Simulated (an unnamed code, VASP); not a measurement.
Two plane-wave programs on TaMo2Au2

```xyz
5
Lattice="-1.9078 1.9078 6.4228 1.9078 -1.9078 6.4228 1.9078 1.9078 -6.4228" Properties=species:S:1:pos:R:3 pbc="T T T"
Ta    0.0000    0.0000    0.0000
Mo    0.0000    0.0000    7.5437
Mo    0.0000    0.0000    5.3018
Au    0.0000    1.9078    3.2114
Au    1.9078    0.0000    3.2114
```

Change from the starting cell: species swapped into the YbSi2Au2 type (I4/mmm, No. 139).

Alike in both runs: functional PBE; k mesh 6 × 6 × 6; occupations gaussian, width 0.1 eV; no spin polarisation.

The unnamed code relaxed the structure, and its values are those at the end. VASP's run is a single point on that final structure, the one shown.

```csv
,VASP,unnamed code
version,VASP 6.6.1,unnamed code
potentials or method,"VASP PAW PBE potentials, release 64 (Ta_pv, Mo_sv, Au)","scalar-relativistic, plane waves, PAW"
plane-wave cutoff (eV),520,420
valence electrons in the cell,61,79
```

```tsv
	VASP	unnamed code	unnamed code less VASP
gap on the k mesh at the Fermi level (eV)	none	none	-
pressure (GPa)	0.2	0.0	-0.20
rms of the force components (eV/Å)	0.067	0.001	-0.0661
```

A gap of «none» marks a metal or a gap that the smearing closes. VASP's potentials hold 61 valence electrons a cell and the unnamed code's 79, so a difference there can come from the potentials and not from the codes.

The k mesh is coarse, so the values compare programs but aren't converged. Spin-orbit coupling is off throughout.

Time and hardware:

|  | unnamed code | VASP |
| --- | --- | --- |
| wall time | 223 s | not given |
| run on | 1 thread | 1 core |
| processor | Arm Neoverse N1 | Intel Xeon Platinum 8559C (Emerald Rapids) |
| launch command | `dft run input.yaml --threads 1 --pin off --max-ram 2560MiB --backend cpu --events-out ev --progress --plain --runs-dir out` | `mpirun -np 1 vasp_std > vasp.out` |

Each run was timed once on a shared host, so it is rough. The unnamed code's time covers its whole relaxation, of 14 steps. The unnamed code was a development build. These times show the scale of the cost.
